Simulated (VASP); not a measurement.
# Ta (Im-3m) in VASP: single point with PBEsol+D4

Aim: the single point of Ta with PBEsol+D4.

Everything below comes from runs of VASP 6.6.1. Logs are shortened: lines on timing, memory, paths and dates and some standing lists are left out, and cuts for length are marked.

## Step 1: The cell of the first run

The structure is cubic, space group Im-3m (No. 229). The conventional cell has a = 3.272 Å, b = 3.272 Å, c = 3.272 Å, α = 90.00°, β = 90.00°, γ = 90.00°. Within 3.7 Å of Ta (site symmetry m-3m) lie 14 Ta at 2.83 to 3.27 Å.

## Step 2: Single point, PBEsol+D4

INCAR

```
SYSTEM = Ta
PREC = Accurate ; ENCUT = 500
EDIFF = 1E-6 ; ISMEAR = 0
SIGMA = 0.1 ; LREAL = .False.
LASPH = .True. ; NELM = 120
ALGO = Normal ; ISIF = 2
LWAVE = .False. ; LCHARG = .True.
GGA = PS ; IVDW = 13
LELF = .True. ; LVHAR = .True.
NBANDS = 12 ; GGA_COMPAT = .False.
```

KPOINTS

```
Automatic mesh
0
Gamma
  18 18 18
  0 0 0
```

POSCAR

```
Ta
1.0
   -1.6358967564      1.6358967564      1.6358967564
    1.6358967564     -1.6358967564      1.6358967564
    1.6358967564      1.6358967564     -1.6358967564
Ta
1
Direct
    0.0000000000      0.0000000000      0.0000000000
```

Potentials or basis: VASP PAW PBE potentials, release 64 (Ta_pv).

Launch:

```bash
cat potpaw_PBE.64/Ta_pv/POTCAR > POTCAR
mpirun -np 1 vasp_std > vasp.out
```

OUTCAR:

```text
SYSTEM = Ta
   PREC = Accurate
   ENCUT = 500
   EDIFF = 1E-6
   ISMEAR = 0
   LREAL = .False.
   LASPH = .True.
   NELM = 120
   ISIF = 2
   GGA = PS
   IVDW = 13

 ion  position               nearest neighbor table
   1  0.000  0.000  0.000-

  LATTYP: Found a body centered cubic cell.
 ALAT       =     3.2717935128

  Lattice vectors:

 A1 = (  -1.6358967564,   1.6358967564,   1.6358967564)
 A2 = (   1.6358967564,  -1.6358967564,   1.6358967564)
 A3 = (   1.6358967564,   1.6358967564,  -1.6358967564)

Analysis of symmetry for initial positions (statically):
=====================================================================
 Subroutine PRICEL returns:
 Original cell was already a primitive cell.

 Routine SETGRP: Setting up the symmetry group for a
 body centered cubic supercell.

 Subroutine GETGRP returns: Found 48 space group operations
 (whereof 48 operations were pure point group operations)
 out of a pool of 48 trial point group operations.

The static configuration has the point symmetry O_h .

Analysis of symmetry for dynamics (positions and initial velocities):
=====================================================================
 Subroutine PRICEL returns:
 Original cell was already a primitive cell.

 Routine SETGRP: Setting up the symmetry group for a
 body centered cubic supercell.

 Subroutine GETGRP returns: Found 48 space group operations
 (whereof 48 operations were pure point group operations)
 out of a pool of 48 trial point group operations.

The dynamic configuration has the point symmetry O_h .

 Subroutine INISYM returns: Found 48 space group operations
 (whereof 48 operations are pure point group operations),
 and found     1 'primitive' translations

----------------------------------------------------------------------------------------

                                     Primitive cell

  volume of cell :      17.5117

  direct lattice vectors                    reciprocal lattice vectors
    -1.635896756  1.635896756  1.635896756     0.000000000  0.305642760  0.305642760
     1.635896756 -1.635896756  1.635896756     0.305642760  0.000000000  0.305642760
     1.635896756  1.635896756 -1.635896756     0.305642760  0.305642760  0.000000000

  length of vectors
     2.833456298  2.833456298  2.833456298     0.432244137  0.432244137  0.432244137

  position of ions in fractional coordinates (direct lattice)
     0.000000000  0.000000000  0.000000000

  ion indices of the primitive-cell ions
   primitive index   ion index
                 1           1

[... 84 lines left out ...]
   EMIN   =  10.00;   EMAX   =-10.00  energy-range for DOS
   EFERMI =   0.00;   METHOD = LEGACY
   ISMEAR =     0;   SIGMA  =   0.10  broadening in eV -4-tet -1-fermi 0-gaus
   EFERMI_NEDOS =   21; number of points for ismear=-14 and -15
   IALGO  =     38    algorithm
   IMIX   =      4    mixing-type and parameters
     AMIX     =   0.40;   BMIX     =  1.00
     AMIX_MAG =   1.60;   BMIX_MAG =  1.00
  volume/ion in A,a.u.               =      17.51       118.17
  Fermi-wavevector in a.u.,A,eV,Ry     =   1.402049  2.649488 26.745533  1.965741
  Thomas-Fermi vector in A             =   2.524849
   LORBIT       =      0    0 simple, 1 ext, 2 COOP (PROOUT), +10 PAW based schemes
   GGA     = PS    functional components
   LHFCALC =     F    Hartree Fock is set to
   AEXX    =    0.0000 exact exchange contribution
   IVDW    =    13    specifies the selected vdW correction
   LEPSILON=     F    determine dielectric tensor
   LRPA    =     F    only Hartree local field effects (RPA)
 non-spin polarized calculation
 Gauss-broadening in eV      SIGMA  =   0.10
  energy-cutoff  :      500.00
  volume of cell :       17.51
 maximum number of plane-waves:       466
 NGX is ok and might be reduce to    24

 number of electron      11.0000001 magnetization

 Free energy of the ion-electron system (eV)
  ---------------------------------------------------
  ext. energy  EPLUGINS =         0.00000000
  ---------------------------------------------------
  free energy    TOTEN  =       -12.55434266 eV

  energy without entropy =      -12.54848162  energy(sigma->0) =      -12.55141214

 E-fermi :   5.5575     XC(G=0): -12.8728

 val. band max:        5.5547008134   @ k =  -0.2778   0.3889   0.1111
 cond. band min:       5.5602966804   @ k =   0.1111   0.1111   0.0000
 fundamental gap:      0.0055958670
 Fermi energy:         5.5575365250

 k-point     1 :       0.0000    0.0000    0.0000
  band No.  band energies     occupation
      1     -27.3600      2.00000
      2     -27.3600      2.00000
      3     -27.3600      2.00000
      4      -2.4875      2.00000
      5       6.2702      0.00000
      6       6.2702      0.00000
      7       6.2702      0.00000
      8       9.6414      0.00000
      9       9.6414      0.00000
     10      20.7231      0.00000
     11      20.7231      0.00000
     12      20.7231      0.00000
[... 331 lines left out ...]
 k-point    24 :       0.3889    0.1111    0.0000
  band No.  band energies     occupation
      1     -28.5747      2.00000
      2     -27.8122      2.00000
      3     -27.4261      2.00000
      4       1.4474      2.00000
      5       4.0423      2.00000
      6       6.3020      0.00000
      7       9.4013      0.00000
      8      10.7524      0.00000
      9      13.7350      0.00000
     10      17.4397      0.00000
     11      18.7714      0.00000
     12      20.3323      0.00000

 [... further k-points ...]

------------------------ aborting loop because EDIFF is reached ----------------------------------------

  DFT-D4 for vdW energy calculation

  Edisp (eV):   -0.19096

  FORCE on cell =-STRESS in cart. coord.  units (eV):
  Direction    XX          YY          ZZ          XY          YZ          ZX
  --------------------------------------------------------------------------------------
  -------------------------------------------------------------------------------------
  Total       0.02310     0.02310     0.02310     0.00000     0.00000    -0.00000
  in kB       2.11370     2.11370     2.11370     0.00000     0.00000    -0.00000
  external pressure =        2.11 kB  Pullay stress =        0.00 kB

 VOLUME and BASIS-vectors are now :
 -----------------------------------------------------------------------------
  energy-cutoff  :      500.00
  volume of cell :       17.51
      direct lattice vectors                 reciprocal lattice vectors
    -1.635896756  1.635896756  1.635896756     0.000000000  0.305642760  0.305642760
     1.635896756 -1.635896756  1.635896756     0.305642760  0.000000000  0.305642760
     1.635896756  1.635896756 -1.635896756     0.305642760  0.305642760  0.000000000

 POSITION                                       TOTAL-FORCE (eV/Angst)
 -----------------------------------------------------------------------------------
      0.00000      0.00000      0.00000        -0.000000     -0.000000      0.000000
 -----------------------------------------------------------------------------------
    total drift:                                0.000000      0.000000      0.000000

  FREE ENERGIE OF THE ION-ELECTRON SYSTEM (eV)
  ---------------------------------------------------
  free  energy   TOTEN  =       -12.7453047856 eV

  energy  without entropy=      -12.7394437520  energy(sigma->0) =      -12.74237427
```

stdout:

```text
POSCAR found type information on POSCAR Ta
 POSCAR found :  1 types and       1 ions
 scaLAPACK will be used
 -----------------------------------------------------------------------------
|                                                                             |
|                                                                             |
|     You enforced a specific xc type in the INCAR file but a different       |
|     I HOPE YOU KNOW WHAT YOU ARE DOING!                                     |
|                                                                             |
 -----------------------------------------------------------------------------

 LDA part: xc-table for (Slater+PW92), standard interpolation
 POSCAR, INCAR and KPOINTS ok, starting setup
 FFT: planning ... GRIDC
 FFT: planning ... GRID_SOFT
 FFT: planning ... GRID
 WAVECAR not read
 entering main loop
```

Wall time 50 s (1 thread of Intel Xeon 8481C, shared host); peak memory 0.17 GiB.

Results:

```
Free energy                : -12.7453 eV
Pressure                   : 0.2 GPa
Band gap on the k mesh     : zero (an odd number of electrons rules out a gap without spin polarisation)
Dispersion energy per atom : -0.191 eV
```

Caveat: the PAW data sets were made with another functional, which shifts forces and pressure a little; spin-orbit coupling is left out, which moves the levels of the heavy elements.
